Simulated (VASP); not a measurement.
# ZrS2 (P-3m1) in VASP: G0W0 quasiparticle levels with PBE

Aim: the G0W0 quasiparticle levels of ZrS2 with PBE.

Everything below comes from runs of VASP 6.6.1. Logs are shortened: lines on timing, memory, paths and dates and some standing lists are left out, and cuts for length are marked.

### 1 The cell of the first run

It takes space group P-3m1 (No. 164, trigonal). Conventional cell: a = 3.674 Å, b = 3.674 Å, c = 5.857 Å, α = 90.00°, β = 90.00°, γ = 120.00°. Within 3.4 Å of Zr (site symmetry -3m) lie 6 S at 2.57 Å. Within 3.4 Å of S (site symmetry 3m) lie 3 Zr at 2.57 Å.

### 2 G0W0 quasiparticle levels, PBE

Input file POSCAR:

```
ZrS2
1.0
    3.6743990845      0.0000000000      0.0000000000
   -1.8371995423      3.1821229508      0.0000000000
    0.0000000000      0.0000000000      5.8568562691
Zr S
1 2
Direct
    0.0000000000      0.0000000000      0.0000000000
    0.3333333333      0.6666666667      0.2462324601
    0.6666666667      0.3333333333      0.7537675399
```

Input file INCAR.step1:

```
SYSTEM = ZrS2
PREC = Accurate
ENCUT = 500
EDIFF = 1E-8
ISMEAR = 0
SIGMA = 0.01
LREAL = .False.
LASPH = .True.
NELM = 100
ALGO = Normal
LWAVE = .True.
LCHARG = .False.
GGA = PE
```

Input file INCAR.step2:

```
SYSTEM = ZrS2
PREC = Accurate
ENCUT = 500
EDIFF = 1E-8
ISMEAR = 0
SIGMA = 0.01
LREAL = .False.
LASPH = .True.
NELM = 1
ALGO = Exact
LWAVE = .True.
LCHARG = .False.
GGA = PE
NBANDS = 269
LOPTICS = .True.
ISTART = 1
```

Input file INCAR.step3:

```
SYSTEM = ZrS2
PREC = Accurate
ENCUT = 500
EDIFF = 1E-8
ISMEAR = 0
SIGMA = 0.01
LREAL = .False.
LASPH = .True.
ALGO = EVGW0
LWAVE = .False.
LCHARG = .False.
GGA = PE
NELMGW = 1
NBANDS = 269
ENCUTGW = 140.0
NOMEGA = 96
PRECFOCK = Fast
ISTART = 1
NBANDSGW = 20
OMEGAMAX = 20
```

Input file KPOINTS:

```
Automatic mesh
0
Gamma
  6 6 2
  0 0 0
```

Potentials or basis: VASP PAW PBE potentials, release 64 (Zr_sv_GW, S_GW).

Started as:

```
$ cat potpaw_PBE.64/Zr_sv_GW/POTCAR potpaw_PBE.64/S_GW/POTCAR > POTCAR
$ cp INCAR.step1 INCAR
$ mpirun -np 1 vasp_std > vasp.out
$ cp INCAR.step2 INCAR
$ mpirun -np 1 vasp_std > vasp.out
$ cp INCAR.step3 INCAR
$ mpirun -np 1 vasp_std > vasp.out
```

OUTCAR:

```text
SYSTEM = ZrS2
   PREC = Accurate
   ENCUT = 500
   EDIFF = 1E-8
   ISMEAR = 0
   LREAL = .False.
   LASPH = .True.
   GGA = PE
   NELMGW = 1
   ENCUTGW = 140.0
   PRECFOCK = Fast
   ISTART = 1

 ion  position               nearest neighbor table
   1  0.000  0.000  0.000-
   2  0.333  0.667  0.246-
   3  0.667  0.333  0.754-

  LATTYP: Found a hexagonal cell.
 ALAT       =     3.6743990845
 C/A-ratio  =     1.5939630221

  Lattice vectors:

 A1 = (   3.6743990845,   0.0000000000,   0.0000000000)
 A2 = (  -1.8371995423,   3.1821229508,   0.0000000000)
 A3 = (   0.0000000000,   0.0000000000,   5.8568562691)

Analysis of symmetry for initial positions (statically):
=====================================================================
 Subroutine PRICEL returns:
 Original cell was already a primitive cell.

 Routine SETGRP: Setting up the symmetry group for a
 hexagonal supercell.

 Subroutine GETGRP returns: Found 12 space group operations
 (whereof 12 operations were pure point group operations)
 out of a pool of 24 trial point group operations.

The static configuration has the point symmetry D_3d.

Analysis of symmetry for dynamics (positions and initial velocities):
=====================================================================
 Subroutine PRICEL returns:
 Original cell was already a primitive cell.

 Routine SETGRP: Setting up the symmetry group for a
 hexagonal supercell.

 Subroutine GETGRP returns: Found 12 space group operations
 (whereof 12 operations were pure point group operations)
 out of a pool of 24 trial point group operations.

The dynamic configuration has the point symmetry D_3d.

 Subroutine INISYM returns: Found 12 space group operations
 (whereof 12 operations are pure point group operations),
 and found     1 'primitive' translations

----------------------------------------------------------------------------------------

                                     Primitive cell

  volume of cell :      68.4806

  direct lattice vectors                    reciprocal lattice vectors
     3.674399085  0.000000000  0.000000000     0.272153345  0.157127807  0.000000000
    -1.837199542  3.182122951  0.000000000     0.000000000  0.314255613  0.000000000
     0.000000000  0.000000000  5.856856269     0.000000000  0.000000000  0.170740062

  length of vectors
     3.674399085  3.674399085  5.856856269     0.314255613  0.314255613  0.170740062

  position of ions in fractional coordinates (direct lattice)
     0.000000000  0.000000000  0.000000000
     0.333333333  0.666666667  0.246232460
     0.666666667  0.333333333  0.753767540

  ion indices of the primitive-cell ions
   primitive index   ion index
                 1           1
                 2           2
                 3           3

----------------------------------------------------------------------------------------

 KPOINTS: Automatic mesh

Automatic generation of k-mesh.
 Grid dimensions read from file:
 generate k-points for:    6    6    2

 Generating k-lattice:

  Cartesian coordinates                     Fractional coordinates (reciprocal lattice)
     0.045358891  0.026187968  0.000000000     0.166666667  0.000000000  0.000000000
     0.000000000  0.052375936  0.000000000     0.000000000  0.166666667  0.000000000
     0.000000000  0.000000000  0.085370031     0.000000000  0.000000000  0.500000000

  Length of vectors
     0.052375936  0.052375936  0.085370031

  Shift w.r.t. Gamma in fractional coordinates (k-lattice)
     0.000000000  0.000000000  0.000000000

 Subroutine IBZKPT returns following result:
 ===========================================

 Found     14 irreducible k-points:

 Following reciprocal coordinates:
            Coordinates               Weight
  0.000000  0.000000  0.000000      1.000000
  0.166667  0.000000  0.000000      6.000000
  0.333333  0.000000  0.000000      6.000000
  0.500000  0.000000  0.000000      3.000000
  0.166667  0.166667  0.000000      6.000000
  0.333333  0.166667  0.000000     12.000000
  0.333333  0.333333  0.000000      2.000000
  0.000000  0.000000  0.500000      1.000000
  0.166667  0.000000  0.500000      6.000000
  0.333333  0.000000  0.500000      6.000000
  0.500000  0.000000  0.500000      3.000000
  0.166667  0.166667  0.500000      6.000000
  0.333333  0.166667  0.500000     12.000000
  0.333333  0.333333  0.500000      2.000000
   k-points           NKPTS =     14   k-points in BZ     NKDIM =     72   number of bands    NBANDS=    269
   number of dos      NEDOS =    301   number of ions     NIONS =      3
   total plane-waves  NPLWV =  37632
   dimension x,y,z NGX =    28 NGY =   28 NGZ =   48
   dimension x,y,z NGXF=    56 NGYF=   56 NGZF=   96
   ions per type =               1   2
   NGX,Y,Z   is equivalent  to a cutoff of  12.67, 12.67, 13.62 a.u.
   NGXF,Y,Z  is equivalent  to a cutoff of  25.34, 25.34, 27.25 a.u.
 SYSTEM =  ZrS2
   PREC   = accura    normal or accurate (medium, high low for compatibility)
   ISTART =      1    job   : 0-new  1-cont  2-samecut
   ICHARG =      0    charge: 1-file 2-atom 10-const
   ISPIN  =      1    spin polarized calculation?
   LNONCOLLINEAR =      F non collinear calculations
   LSORBIT =      F    spin-orbit coupling
   LASPH  =      T    aspherical Exc in radial PAW
   ENCUT  =  500.0 eV  36.75 Ry    6.06 a.u.   6.70  6.70 10.68*2*pi/ulx,y,z
   NELM   =     60;   NELMIN=  2; NELMDL=  0     # of ELM steps
   EDIFF  = 0.1E-07   stopping-criterion for ELM
   LREAL  =      F    real-space projection
   EDIFFG = 0.1E-06   stopping-criterion for IOM
   NSW    =      0    number of steps for IOM
   IBRION =     -1    ionic relax: 0-MD 1-quasi-New 2-CG
   NFREE  =      0    steps in history (QN), initial steepest desc. (CG)
   ISIF   =      0    stress and relaxation
   ISYM   =      3    0-nonsym 1-usesym 2-fastsym
   POTIM  = 0.5000    time-step for ionic-motion
   TEBEG  =    0.0;   TEEND  =   0.0 temperature during run
   PSTRESS=    0.0 pullay stress
   NELECT =      24.0000    total number of electrons
   NUPDOWN=      -1.0000    fix difference up-down
   EMIN   =  10.00;   EMAX   =-10.00  energy-range for DOS
   EFERMI =   0.00;   METHOD = LEGACY
   ISMEAR =     0;   SIGMA  =   0.01  broadening in eV -4-tet -1-fermi 0-gaus
   EFERMI_NEDOS =   21; number of points for ismear=-14 and -15
   IALGO  =     38    algorithm
   IMIX   =      4    mixing-type and parameters
     AMIX     =   0.40;   BMIX     =  1.00
     AMIX_MAG =   1.60;   BMIX_MAG =  1.00
  volume/ion in A,a.u.               =      22.83       154.04
  Fermi-wavevector in a.u.,A,eV,Ry     =   1.154222  2.181163 18.126064  1.332228
  Thomas-Fermi vector in A             =   2.290860
   LORBIT       =      0    0 simple, 1 ext, 2 COOP (PROOUT), +10 PAW based schemes
   GGA     = PE    functional components
   LHFCALC =     T    Hartree Fock is set to
   PRECFOCK=fast      Normal, Fast or Accurate (Low or Medium for compatibility)
   ENCUT4O =  -1.0   cutoff for four orbital integrals eV
   NKREDX  =     1    reduce k-point grid by
   NKREDY  =     1    reduce k-point grid by
   NKREDZ  =     1    reduce k-point grid by
   AEXX    =    1.0000 exact exchange contribution
   HFSCREEN=    0.0000 screening length (either q_TF or 0.3 A-1)
   HFSCREENC=   0.0000 screening length for correlation (either q_TF or 0.3 A-1)
   ENCUTFOCK=  -1.0 apply spherical cutoff to Coloumb kernel
   IVDW    =     0    specifies the selected vdW correction
   LEPSILON=     F    determine dielectric tensor
   LRPA    =     F    only Hartree local field effects (RPA)
   LRPAFORCE           =     F    calculate RPA forces
   ENCUTGW             = 140.0    cutoff for response function in eV
   ENCUTGWSOFT         = 112.0    soft cutoff for Coulomb kernel in GW response function in eV
   ENCUTLF             =  -1.0    cutoff for local field effects
   NELMGW              =     1    number of iterations in solving QP/BSE equation
   NELMHF              =     1    number of iterations in the inner HF iteration
   NKREDLFX            =     1    NKREDLFY  =   1   NKREDLFZ  =   1
 non-spin polarized calculation
 Gauss-broadening in eV      SIGMA  =   0.01
  energy-cutoff  :      500.00
  volume of cell :       68.48
 maximum number of plane-waves:      1785
 NGX is ok and might be reduce to    28
   NGX = 13   NGY = 13   NGZ = 21
 maximum number of plane-waves:       266

 QP shifts <psi_nk| G(iteration)W_0 |psi_nk>: iteration 1
 for sc-GW calculations column KS-energies equals QP-energies in previous step
 and V_xc(KS)=  KS-energies - (<T + V_ion + V_H > + <T+V_H+V_ion>^1  + <V_x>^1)

 k-point   1 :       0.0000    0.0000    0.0000
  band No.  KS-energies  QP-energies   sigma(KS)   V_xc(KS)     V^pw_x(r,r')   Z            occupation Imag(sigma)

      1     -44.4355     -44.9110     -21.5121     -20.6816     -34.2679       0.5724       2.0000       0.9506
      2     -22.5069     -23.2353     -20.4482     -19.3170     -27.5480       0.6439       2.0000       0.5489
      3     -22.3525     -23.1286     -20.6839     -19.4963     -27.5967       0.6535       2.0000       0.4013
      4     -22.3525     -23.1286     -20.6839     -19.4963     -27.5967       0.6535       2.0000       0.4013
      5      -8.1376      -8.3780     -13.6089     -13.2036     -21.2370       0.5930       2.0000       1.0847
      6      -6.6354      -7.0340     -14.6955     -14.0782     -21.4794       0.6457       2.0000       0.8725
[... 12 lines left out ...]
     19      10.4303      10.5441      -9.5655      -9.7132      -4.8723       0.7697       0.0000      -0.1170
     20      14.0496      14.3746      -9.9182     -10.3465      -4.7514       0.7588       0.0000      -0.2289

 k-point   2 :       0.1667    0.0000    0.0000
  band No.  KS-energies  QP-energies   sigma(KS)   V_xc(KS)     V^pw_x(r,r')   Z            occupation Imag(sigma)

      1     -44.4304     -44.9082     -21.5168     -20.6852     -34.2685       0.5745       2.0000       0.9537
      2     -22.4926     -23.2316     -20.4776     -19.3342     -27.5521       0.6463       2.0000       0.5207
      3     -22.4180     -23.1837     -20.5969     -19.4221     -27.5889       0.6518       2.0000       0.4597
      4     -22.3665     -23.1433     -20.6717     -19.4817     -27.5966       0.6528       2.0000       0.4085
      5      -7.8644      -8.1444     -13.8181     -13.3515     -21.2584       0.5999       2.0000       1.0297
      6      -6.7090      -7.0850     -14.6634     -14.0704     -21.4982       0.6341       2.0000       0.8675
[... 12 lines left out ...]
     19      11.9733      12.2128     -10.6295     -10.9478      -5.5394       0.7522       0.0000      -0.2301
     20      13.8392      14.0885     -10.1046     -10.4336      -4.7770       0.7579       0.0000      -0.2983
[... 246 lines left out ...]
      3     -22.4512     -23.2124     -20.5639     -19.3859     -27.5669       0.6462       2.0000       0.4429
      4     -22.4416     -23.2175     -20.5924     -19.4003     -27.5877       0.6509       2.0000       0.4521
      5      -7.0811      -7.3921     -14.4047     -13.8996     -21.4808       0.6157       2.0000       0.9030
      6      -6.7391      -7.1098     -14.6958     -14.1095     -21.4984       0.6323       2.0000       0.8470
[... 12 lines left out ...]
     19      12.5651      12.8186     -10.3232     -10.6558      -5.1923       0.7621       0.0000      -0.2377
     20      13.7530      13.9679     -10.1570     -10.4430      -4.8341       0.7515       0.0000      -0.2897

 k-point  14 :       0.3333    0.3333    0.5000
  band No.  KS-energies  QP-energies   sigma(KS)   V_xc(KS)     V^pw_x(r,r')   Z            occupation Imag(sigma)

      1     -44.4138     -44.8996     -21.5318     -20.7001     -34.2706       0.5841       2.0000       0.9645
      2     -22.5294     -23.2921     -20.4728     -19.3037     -27.5806       0.6524       2.0000       0.5503
      3     -22.5294     -23.2921     -20.4728     -19.3037     -27.5806       0.6524       2.0000       0.5503
      4     -22.4427     -23.2122     -20.5838     -19.3954     -27.5676       0.6475       2.0000       0.4151
      5      -6.8429      -7.1823     -14.6079     -14.0623     -21.5160       0.6222       2.0000       0.8645
      6      -6.8429      -7.1823     -14.6079     -14.0623     -21.5160       0.6222       2.0000       0.8645
[... 12 lines left out ...]
     19      13.1947      13.4516     -10.8755     -11.2204      -5.3225       0.7448       0.0000      -0.3377
     20      13.1947      13.4516     -10.8755     -11.2204      -5.3225       0.7448       0.0000      -0.3377
```

Run time: 19 min. Hardware: 1 thread of Intel Xeon 6975P-C (Granite Rapids), shared host; peak memory 1.3 GiB.

What came out:

```yaml
Quasiparticle_gap: 1.77 eV
Least_direct_quasiparticle_gap: 2.52 eV
Band_gap_of_the_starting_levels_on_the_mesh: 0.88 eV
Least_direct_gap_of_the_starting_levels_on_the_mesh: 1.49 eV
```

Caveat: the k points lie up to 0.54 Å⁻¹ apart; bands, screening cutoff and mesh are small and nothing is extrapolated, so the quasiparticle values aren't converged.
